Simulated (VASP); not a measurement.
YbB2, 3 atoms in the cell. It takes space group P6/mmm (No. 191, hexagonal). The conventional cell has a = 3.258 Å, b = 3.258 Å, c = 3.892 Å, α = 90.00°, β = 90.00°, γ = 120.00°. Yb (site symmetry 6/mmm) has 12 B at 2.71 Å and 6 Yb at 3.26 Å within 3.6 Å. B (site symmetry -6m2) has 3 B at 1.88 Å within 2.5 Å. 

| Item | Value |
| --- | --- |
| Program | VASP 6.6.1 |
| Task | single point |
| Functional | PBE |
| Potentials or basis | VASP PAW PBE potentials, release 64 (Yb, B) |
| Cutoff | 520 eV |
| k mesh | 15 × 15 × 12 |
| Occupations | gaussian, width 0.1 eV |
| Spin | no spin polarisation |
| Dipole correction | no |
| Further INCAR settings | ALGO = Normal; EDIFF = 1e-07; NBANDS = 22 |

Potentials or basis: VASP PAW PBE potentials, release 64 (Yb, B).

The run is started by

```sh
$ cat potpaw_PBE.64/Yb/POTCAR potpaw_PBE.64/B/POTCAR > POTCAR
$ mpirun -np 1 vasp_std > vasp.out
```

Hardware: 1 thread of Intel(R) Xeon(R) 6975P-C (Granite Rapids) (shared host).

Question: How long does it take, and how much memory?

Answer: Wall time 6.5 min on 1 thread of Intel(R) Xeon(R) 6975P-C (Granite Rapids), with other jobs on the host, peak memory 0.29 GiB. Counts: scf iterations 43, k points 189.
